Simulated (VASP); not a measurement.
Wanted: the native input for a VASP 6.6.1 run.

| Property | Result |
| --- | --- |
| Task | single point |
| Functional | r2SCAN |
| Potentials or basis | VASP PAW PBE potentials, release 64 (Cr_pv) |
| Cutoff | 550 eV |
| k mesh | 20 × 20 × 20, shifted |
| Occupations | gaussian, width 0.1 eV |
| Spin | no spin polarisation |
| Dipole correction | no |
| Further INCAR settings | ALGO = Normal; EDIFF = 1e-06; NBANDS = 12 |

Crystal: Cr.

```
Cr
1.0
    -1.41460    1.41460    1.41460
     1.41460   -1.41460    1.41460
     1.41460    1.41460   -1.41460
Cr
1
Direct
  0.00000 0.00000 0.00000
```

These files were run (other wordings do the same):

POSCAR

```
Cr
1.0
   -1.4146048236      1.4146048236      1.4146048236
    1.4146048236     -1.4146048236      1.4146048236
    1.4146048236      1.4146048236     -1.4146048236
Cr
1
Direct
    0.0000000000      0.0000000000      0.0000000000
```

INCAR.step1

```
  ALGO = Normal
  EDIFF = 1E-5
  ENCUT = 550
  GGA = PE
  GGA_COMPAT = F
  ISMEAR = 0
  LASPH = T
  LCHARG = F
  LREAL = F
  LWAVE = T
  NBANDS = 12
  NELM = 120
  PREC = Accurate
  SIGMA = 0.1
```

INCAR.step2

```
  ALGO = Normal
  EDIFF = 1E-6
  ENCUT = 550
  GGA_COMPAT = F
  ISIF = 2
  ISMEAR = 0
  ISTART = 1
  LASPH = T
  LCHARG = F
  LMIXTAU = T
  LREAL = F
  LWAVE = F
  METAGGA = R2SCAN
  NBANDS = 12
  NELM = 120
  PREC = Accurate
  SIGMA = 0.1
```

KPOINTS

```
Automatic mesh
0
Gamma
  20 20 20
  0.5 0.5 0.5
```

Potentials or basis: VASP PAW PBE potentials, release 64 (Cr_pv).

Run with:

```bash
$ cat potpaw_PBE.64/Cr_pv/POTCAR > POTCAR
$ cp INCAR.step1 INCAR
$ mpirun -np 1 vasp_std > vasp.out
$ cp INCAR.step2 INCAR
$ mpirun -np 1 vasp_std > vasp.out
```

It gave:

```yaml
Pressure: 0.6 GPa
Band_gap_on_the_k_mesh: zero (bands 6 and 7 overlap by 3.46 eV)
```

Caveat: the PAW data sets were made with another functional, which shifts forces and pressure a little; the run has no spin polarisation.

It took 110 s on 1 thread of Intel Xeon 8481C, on a shared host, peak memory 0.16 GiB.
